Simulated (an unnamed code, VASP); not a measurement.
Two plane-wave programs on GaN

```
Ga N
1.0
     3.08460    0.00000    0.00000
    -1.54230    2.67134    0.00000
     0.00000    0.00000    5.01102
Ga N
2 2
Direct
  0.33333 0.66667 0.00000
  0.66667 0.33333 0.50000
  0.33333 0.66667 0.37500
  0.66667 0.33333 0.87500
```

Change from the starting cell: strain -0.030 along x and y, -0.030 along z, atoms carried along.

Alike in both runs: task single point; functional PBE; k mesh 12 × 12 × 6; occupations gaussian, width 0.05 eV; no spin polarisation.

```csv
,VASP,unnamed code
version,VASP 6.6.1,unnamed code
potentials or method,"VASP PAW PBE potentials, release 64 (Ga_d, N)","scalar-relativistic, plane waves, PAW"
plane-wave cutoff (eV),520,420
valence electrons in the cell,36,36
```

```tsv
	VASP	unnamed code	unnamed code less VASP
gap on the k mesh at the Fermi level (eV)	2.59	2.57	-0.016
least direct gap on the mesh (eV)	2.59	2.57	-0.016
pressure (GPa)	29.7	29.9	+0.13
traceless stress, the component that is largest in VASP (GPa)	2.10	2.08	-0.023
rms of the force components (eV/Å)	0.093	0.095	+0.0023
```

Atom by atom the forces differ by 0.002 eV/Å (rms over components). Both programs put the cell under a high pressure, so it lies far from rest at this level.

How long it took:

|  | VASP | unnamed code |
| --- | --- | --- |
| wall time | not given | 3.1 s |
| run on | 1 core | 1 thread |
| processor | Intel Xeon 6975P-C (Granite Rapids) | not recorded |
| launch command | `mpirun -np 1 vasp_std > vasp.out` | `dft run input.yaml --threads 1 --pin off --max-ram 1228MiB --backend cpu --events-out ev --progress --plain --runs-dir out` |

Each time is that of a single run on a shared host, so it is rough. A time includes anything else that the run computed. The unnamed code was a development build.
